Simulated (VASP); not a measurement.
Write the native input for VASP 6.6.1 that does the following.

* Task: single point
* Functional: PBEsol
* Potentials or basis: VASP PAW PBE potentials, release 64 (Cu)
* Cutoff: 520 eV
* k mesh: 18 × 18 × 18
* Occupations: gaussian, width 0.1 eV
* Spin: no spin polarisation
* Dipole correction: no
* Further INCAR settings: ALGO = Fast; EDIFF = 1e-07; NBANDS = 24

The structure of Cu lies in POSCAR:

```
Cu
1.0
    1.2603544571      0.7276659849      6.1688011207
   -1.2603544571      0.7276659849      6.1688011207
    0.0000000000     -1.4553319704      6.1688011206
Cu
3
Direct
    0.0000000000      0.0000000000      0.0000000000
    0.7776100783      0.7776100783      0.7776100783
    0.2223899217      0.2223899217      0.2223899217
```

One way to write it, as run:

INCAR

```
PREC     = Accurate       # precision mode
ENCUT    = 520            # plane-wave cutoff, eV
EDIFF    = 1E-7           # SCF threshold, eV
ISMEAR   = 0              # smearing method
SIGMA    = 0.1            # smearing width, eV
LREAL    = F              # projectors in reciprocal space
LASPH    = T              # aspherical terms in the spheres
NELM     = 80             # most SCF steps
ALGO     = Fast           # electronic algorithm
ISIF     = 2              # what is computed and relaxed
LWAVE    = F              # write WAVECAR
LCHARG   = T              # write CHGCAR
GGA      = PS             # functional
LELF     = T              # ELF
LVHAR    = T            
NBANDS   = 24             # bands
```

KPOINTS

```
Automatic mesh
0
Gamma
  18 18 18
```

Potentials or basis: VASP PAW PBE potentials, release 64 (Cu).

Command:

```bash
$ cat potpaw_PBE.64/Cu/POTCAR > POTCAR
$ mpirun -np 1 vasp_std > vasp.out
```

Results of the run:

The pressure is 0.8 GPa and the band gap on the k mesh is zero (an odd number of electrons rules out a gap without spin polarisation).

Caveat: the PAW data sets were made with another functional, which shifts forces and pressure a little.

Run time: 24 min on 1 thread of Intel(R) Xeon(R) 6975P-C (Granite Rapids), on a shared host, peak memory 0.6 GiB.
